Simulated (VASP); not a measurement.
## Cs3InO2: single point with PBE

Crystal: Cs3InO2.

```xyz
6
Lattice="6.5138 0.0000 0.0000 -3.2569 5.6411 0.0000 0.0000 0.0000 6.8012" Properties=species:S:1:pos:R:3 pbc="T T T"
Cs    0.0000    3.7608    1.0890
Cs    3.2569    1.8804    1.0890
Cs    0.0000    0.0000    4.7513
In    0.0000    0.0000    1.2883
O     0.0000    3.7608    5.4234
O     3.2569    1.8804    5.4234
```

The cell was generated, and may not be a known phase.

```yaml
Program: VASP 6.6.1
Task: single point
Functional: PBE
Potentials_or_basis: VASP PAW PBE potentials, release 64 (Cs_sv, In_d, O)
Cutoff: 600 eV
k_mesh: 3 × 3 × 2
Occupations: gaussian, width 0.15 eV
Spin: no spin polarisation
Dipole_correction: no
Further_INCAR_settings: ALGO = Normal; EDIFF = 1e-06; NBANDS = 35
```

```
Pressure               : 0.7 GPa
Largest force          : 0.102 eV/Å
Band gap on the k mesh : zero (bands 26 and 27 overlap by 0.09 eV)
```

Forces in eV/Å, atoms in the order of the input:
```
Cs   0.000  0.000  0.102
Cs   0.000  0.000  0.102
Cs   0.000  0.000 -0.087
In   0.000  0.000  0.071
O    0.000  0.000 -0.094
O    0.000  0.000 -0.094
```

Stress tensor (GPa, compression positive):
```
0.64 0.00 0.00
0.00 0.64 0.00
0.00 0.00 0.74
```

Levels at points of the mesh, in eV from the Fermi level:
| k point | band 23 | band 24 | band 25 | band 26 | band 27 | band 28 | band 29 | band 30 |
| --- | --- | --- | --- | --- | --- | --- | --- | --- |
| (0.00, 0.00, 0.00) | -0.15 | -0.08 | -0.08 | 0.00 | 0.32 | 0.32 | 1.64 | 2.98 |
| (0.00, 0.00, 0.50) | -0.64 | -0.24 | -0.10 | -0.10 | 0.08 | 0.14 | 0.14 | 3.72 |

Run time: 2.7 min on 1 thread of Intel Xeon 8481C (shared host), peak memory 0.43 GiB.

Caveat: the k points lie up to 0.46 Å⁻¹ apart; spin-orbit coupling is left out, which moves the levels of the heavy elements.
